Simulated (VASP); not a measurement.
# Ti2SnTe2 (Cmmm) in VASP: single point with PBE

Aim: the single point of Ti2SnTe2 with PBE.

All numbers are computed with VASP 6.6.1; they aren't measurements. Logs are shortened: lines on timing, memory, paths and dates and some standing lists are left out, and cuts for length are marked.

## Step 1: The cell of the first run

The typed cell holds 5 atoms: a = 3.666 Å, b = 3.666 Å, c = 9.526 Å, α = 90.00°, β = 90.00°, γ = 89.99°.

The cell was generated, and may not be a known phase.

## Step 2: Single point, PBE

INCAR

```
ALGO     = Normal         # electronic algorithm
EDIFF    = 1E-6           # SCF threshold, eV
ENCUT    = 500            # plane-wave cutoff, eV
GGA      = PE             # functional
GGA_COMPAT= F            
ISIF     = 2              # what is computed and relaxed
ISMEAR   = 0              # smearing method
LASPH    = T              # aspherical terms in the spheres
LCHARG   = F              # write CHGCAR
LREAL    = F              # projectors in reciprocal space
LWAVE    = F              # write WAVECAR
NBANDS   = 33             # bands
NELM     = 120            # most SCF steps
PREC     = Accurate       # precision mode
SIGMA    = 0.2            # smearing width, eV
```

KPOINTS

```
k-points
0
Gamma
  4 4 2
```

POSCAR

```
Ti2SnTe2
1.0
    2.5922010636     -2.5917803549      0.0000000000
    2.5922010636      2.5917803549      0.0000000000
    0.0000000000      0.0000000000      9.5264942387
Ti Sn Te
2 1 2
Direct
    0.5000000000      0.5000000000      0.3506547352
    0.5000000000      0.5000000000      0.6493452648
    0.0000000000      0.0000000000      0.5000000000
    0.0000000000      0.0000000000      0.1926565166
    0.0000000000      0.0000000000      0.8073434834
```

Potentials or basis: VASP PAW PBE potentials, release 64 (Ti_sv, Sn_d, Te).

Run with:

```
> cat potpaw_PBE.64/Ti_sv/POTCAR potpaw_PBE.64/Sn_d/POTCAR potpaw_PBE.64/Te/POTCAR > POTCAR
> mpirun -np 1 vasp_std > vasp.out
```

OUTCAR:

```text
EDIFF = 1E-6
   ENCUT = 500
   GGA = PE
   ISIF = 2
   ISMEAR = 0
   LASPH = T
   LREAL = F
   NELM = 120
   PREC = Accurate

 ion  position               nearest neighbor table
   1  0.500  0.500  0.351-   2 2.85   3 2.96   3 2.96   3 2.96   3 2.96   4 3.00   4 3.00   4 3.00
                             4 3.00
   2  0.500  0.500  0.649-   1 2.85   3 2.96   3 2.96   3 2.96   3 2.96   5 3.00   5 3.00   5 3.00
                             5 3.00
   3  0.000  0.000  0.500-   4 2.93   5 2.93   1 2.96   2 2.96   1 2.96   2 2.96   1 2.96   2 2.96
                             1 2.96   2 2.96
   4  0.000  0.000  0.193-   3 2.93   1 3.00   1 3.00   1 3.00   1 3.00   5 3.67
   5  0.000  0.000  0.807-   3 2.93   2 3.00   2 3.00   2 3.00   2 3.00   4 3.67

  LATTYP: Found a base centered orthorhombic cell.
 ALAT       =     5.1835607098
 B/A-ratio  =     1.0001623242
 C/A-ratio  =     1.8378282366

  Lattice vectors:

 A1 = (  -2.5922010636,  -2.5917803549,   0.0000000000)
 A2 = (   2.5922010636,  -2.5917803549,   0.0000000000)
 A3 = (   0.0000000000,   0.0000000000,   9.5264942387)

Analysis of symmetry for initial positions (statically):
=====================================================================
 Subroutine PRICEL returns:
 Original cell was already a primitive cell.

 Routine SETGRP: Setting up the symmetry group for a
 base centered orthorhombic supercell.

 Subroutine GETGRP returns: Found  8 space group operations
 (whereof  8 operations were pure point group operations)
 out of a pool of  8 trial point group operations.

The static configuration has the point symmetry D_2h.

Analysis of symmetry for dynamics (positions and initial velocities):
=====================================================================
 Subroutine PRICEL returns:
 Original cell was already a primitive cell.

 Routine SETGRP: Setting up the symmetry group for a
 base centered orthorhombic supercell.

 Subroutine GETGRP returns: Found  8 space group operations
 (whereof  8 operations were pure point group operations)
 out of a pool of  8 trial point group operations.

The dynamic configuration has the point symmetry D_2h.

 Subroutine INISYM returns: Found  8 space group operations
 (whereof  8 operations are pure point group operations),
 and found     1 'primitive' translations

----------------------------------------------------------------------------------------

                                     Primitive cell

  volume of cell :     128.0059

  direct lattice vectors                    reciprocal lattice vectors
     2.592201064 -2.591780355  0.000000000     0.192886272 -0.192917582  0.000000000
     2.592201064  2.591780355  0.000000000     0.192886272  0.192917582  0.000000000
     0.000000000  0.000000000  9.526494239     0.000000000  0.000000000  0.104970409

  length of vectors
     3.665628427  3.665628427  9.526494239     0.272804523  0.272804523  0.104970409

  position of ions in fractional coordinates (direct lattice)
     0.500000000  0.500000000  0.350654735
     0.500000000  0.500000000  0.649345265
     0.000000000  0.000000000  0.500000000
     0.000000000  0.000000000  0.192656517
     0.000000000  0.000000000  0.807343483

  ion indices of the primitive-cell ions
   primitive index   ion index
                 1           1
                 2           2
                 3           3
                 4           4
                 5           5

----------------------------------------------------------------------------------------

 KPOINTS: k-points

Automatic generation of k-mesh.
 Grid dimensions read from file:
 generate k-points for:    4    4    2

 Generating k-lattice:

  Cartesian coordinates                     Fractional coordinates (reciprocal lattice)
     0.048221568 -0.048229396  0.000000000     0.250000000  0.000000000  0.000000000
     0.048221568  0.048229396  0.000000000     0.000000000  0.250000000  0.000000000
     0.000000000  0.000000000  0.052485205     0.000000000  0.000000000  0.500000000

  Length of vectors
     0.068201131  0.068201131  0.052485205

  Shift w.r.t. Gamma in fractional coordinates (k-lattice)
     0.000000000  0.000000000  0.000000000

 Subroutine IBZKPT returns following result:
 ===========================================

 Found     14 irreducible k-points:

 Following reciprocal coordinates:
            Coordinates               Weight
  0.000000  0.000000  0.000000      1.000000
  0.250000 -0.000000  0.000000      4.000000
  0.500000 -0.000000  0.000000      2.000000
  0.250000  0.250000  0.000000      2.000000
  0.500000  0.250000  0.000000      4.000000
 -0.250000  0.250000  0.000000      2.000000
  0.500000  0.500000  0.000000      1.000000
  0.000000  0.000000  0.500000      1.000000
  0.250000 -0.000000  0.500000      4.000000
  0.500000 -0.000000  0.500000      2.000000
  0.250000  0.250000  0.500000      2.000000
  0.500000  0.250000  0.500000      4.000000
 -0.250000  0.250000  0.500000      2.000000
  0.500000  0.500000  0.500000      1.000000
   k-points           NKPTS =     14   k-points in BZ     NKDIM =     14   number of bands    NBANDS=     33
   number of dos      NEDOS =    301   number of ions     NIONS =      5
   total plane-waves  NPLWV =  54880
   dimension x,y,z NGX =    28 NGY =   28 NGZ =   70
   dimension x,y,z NGXF=    56 NGYF=   56 NGZF=  140
   ions per type =               2   1   2
   NGX,Y,Z   is equivalent  to a cutoff of  12.70, 12.70, 12.22 a.u.
   NGXF,Y,Z  is equivalent  to a cutoff of  25.40, 25.40, 24.43 a.u.
 SYSTEM =  unknown system
   PREC   = accura    normal or accurate (medium, high low for compatibility)
   ISTART =      0    job   : 0-new  1-cont  2-samecut
   ICHARG =      2    charge: 1-file 2-atom 10-const
   ISPIN  =      1    spin polarized calculation?
   LNONCOLLINEAR =      F non collinear calculations
   LSORBIT =      F    spin-orbit coupling
   LASPH  =      T    aspherical Exc in radial PAW
   ENCUT  =  500.0 eV  36.75 Ry    6.06 a.u.   6.68  6.68 17.37*2*pi/ulx,y,z
   NELM   =    120;   NELMIN=  2; NELMDL= -5     # of ELM steps
   EDIFF  = 0.1E-05   stopping-criterion for ELM
   LREAL  =      F    real-space projection
   EDIFFG = 0.1E-04   stopping-criterion for IOM
   NSW    =      0    number of steps for IOM
   IBRION =     -1    ionic relax: 0-MD 1-quasi-New 2-CG
   NFREE  =      0    steps in history (QN), initial steepest desc. (CG)
   ISIF   =      2    stress and relaxation
   ISYM   =      2    0-nonsym 1-usesym 2-fastsym
   POTIM  = 0.5000    time-step for ionic-motion
   TEBEG  =    0.0;   TEEND  =   0.0 temperature during run
   PSTRESS=    0.0 pullay stress
   NELECT =      50.0000    total number of electrons
   NUPDOWN=      -1.0000    fix difference up-down
   EMIN   =  10.00;   EMAX   =-10.00  energy-range for DOS
   EFERMI =   0.00;   METHOD = LEGACY
   ISMEAR =     0;   SIGMA  =   0.20  broadening in eV -4-tet -1-fermi 0-gaus
   EFERMI_NEDOS =   21; number of points for ismear=-14 and -15
   IALGO  =     38    algorithm
   IMIX   =      4    mixing-type and parameters
     AMIX     =   0.40;   BMIX     =  1.00
     AMIX_MAG =   1.60;   BMIX_MAG =  1.00
  volume/ion in A,a.u.               =      25.60       172.77
  Fermi-wavevector in a.u.,A,eV,Ry     =   1.196708  2.261450 19.485038  1.432110
  Thomas-Fermi vector in A             =   2.332641
   LORBIT       =      0    0 simple, 1 ext, 2 COOP (PROOUT), +10 PAW based schemes
   GGA     = PE    functional components
   LHFCALC =     F    Hartree Fock is set to
   AEXX    =    0.0000 exact exchange contribution
   IVDW    =     0    specifies the selected vdW correction
   LEPSILON=     F    determine dielectric tensor
   LRPA    =     F    only Hartree local field effects (RPA)
 non-spin polarized calculation
 Gauss-broadening in eV      SIGMA  =   0.20
  energy-cutoff  :      500.00
  volume of cell :      128.01
 maximum number of plane-waves:      3276
 NGX is ok and might be reduce to    28

 number of electron      49.9999996 magnetization

 Free energy of the ion-electron system (eV)
  ---------------------------------------------------
  ext. energy  EPLUGINS =         0.00000000
  ---------------------------------------------------
  free energy    TOTEN  =       -27.37246146 eV

  energy without entropy =      -27.30961592  energy(sigma->0) =      -27.34103869

 E-fermi :   7.3838     XC(G=0):  -9.8947

 val. band max:        7.3220690565   @ k =   0.2500  -0.0000   0.5000
 cond. band min:       7.4415556956   @ k =   0.2500  -0.0000   0.0000
 fundamental gap:      0.1194866391
 Fermi energy:         7.3837879424

 k-point     1 :       0.0000    0.0000    0.0000
  band No.  band energies     occupation
      1     -49.8334      2.00000
      2     -49.8079      2.00000
      3     -26.1621      2.00000
      4     -26.1619      2.00000
      5     -26.1390      2.00000
      6     -26.1389      2.00000
[... 25 lines left out ...]
     32       9.6829      0.00000
     33      10.9073      0.00000

 k-point     2 :       0.2500   -0.0000    0.0000
  band No.  band energies     occupation
      1     -49.8323      2.00000
      2     -49.8069      2.00000
      3     -26.1828      2.00000
      4     -26.1607      2.00000
      5     -26.1573      2.00000
      6     -26.1368      2.00000
[... 25 lines left out ...]
     32       9.6215      0.00000
     33       9.8163      0.00000
[... 394 lines left out ...]
     32       9.4104      0.00000
     33       9.4504      0.00000

 k-point    14 :       0.5000    0.5000    0.5000
  band No.  band energies     occupation
      1     -49.8290      2.00000
      2     -49.8038      2.00000
      3     -26.1963      2.00000
      4     -26.1961      2.00000
      5     -26.1714      2.00000
      6     -26.1713      2.00000
[... 25 lines left out ...]
     32       9.6737      0.00000
     33       9.7589      0.00000

------------------------ aborting loop because EDIFF is reached ----------------------------------------

  FORCE on cell =-STRESS in cart. coord.  units (eV):
  Direction    XX          YY          ZZ          XY          YZ          ZX
  --------------------------------------------------------------------------------------
  -------------------------------------------------------------------------------------
  Total        0.0725671      0.0840147      0.0507602      0.0000000      0.0000000      0.0000000
  in kB        0.9082807      1.0515638      0.6353371      0.0000000      0.0000000      0.0000000
  external PRESSURE =       0.8650605 kB  Pullay stress =       0.0000000 kB

 VOLUME and BASIS-vectors are now :
 -----------------------------------------------------------------------------
  energy-cutoff  :      500.00
  volume of cell :      128.01
      direct lattice vectors                 reciprocal lattice vectors
     2.592201064 -2.591780355  0.000000000     0.192886272 -0.192917582  0.000000000
     2.592201064  2.591780355  0.000000000     0.192886272  0.192917582  0.000000000
     0.000000000  0.000000000  9.526494239     0.000000000  0.000000000  0.104970409

 POSITION                                       TOTAL-FORCE (eV/Angst)
 -----------------------------------------------------------------------------------
      2.59220      0.00000      3.34051         0.000000      0.000000     -0.034568
      2.59220      0.00000      6.18598         0.000000      0.000000      0.034568
      0.00000      0.00000      4.76325         0.000000      0.000000      0.000000
      0.00000      0.00000      1.83534        -0.000000      0.000000      0.001104
      0.00000      0.00000      7.69115        -0.000000      0.000000     -0.001104
 -----------------------------------------------------------------------------------
    total drift:                                0.000000      0.000000      0.000000

  FREE ENERGIE OF THE ION-ELECTRON SYSTEM (eV)
  ---------------------------------------------------
  free  energy   TOTEN  =       -27.3724614581 eV

  energy  without entropy=      -27.3096159216  energy(sigma->0) =      -27.34103869
```

Run time: 63 s. Hardware: 1 thread of Intel Xeon 8481C, shared host; peak memory 0.25 GiB.

What came out:

```yaml
Free_energy: -27.3725 eV
Pressure: 0.1 GPa
Largest_force: 0.035 eV/Å
Band_gap_on_the_k_mesh: zero (bands 25 and 26 overlap by 0.86 eV)
```

Forces in eV/Å, atoms in the order of the input:
```
Ti   0.000  0.000 -0.035
Ti   0.000  0.000  0.035
Sn   0.000  0.000  0.000
Te   0.000  0.000  0.001
Te   0.000  0.000 -0.001
```

Caveat: the k points lie up to 0.43 Å⁻¹ apart, too coarse for converged energies and pressures of a metal; spin-orbit coupling is left out, which moves the levels of the heavy elements; this functional lacks dispersion, which binds layers or chains, so the pressure and a relaxed spacing across them are unreliable.

The gap in the log of VASP goes by the Fermi energy; the results here count the filled bands.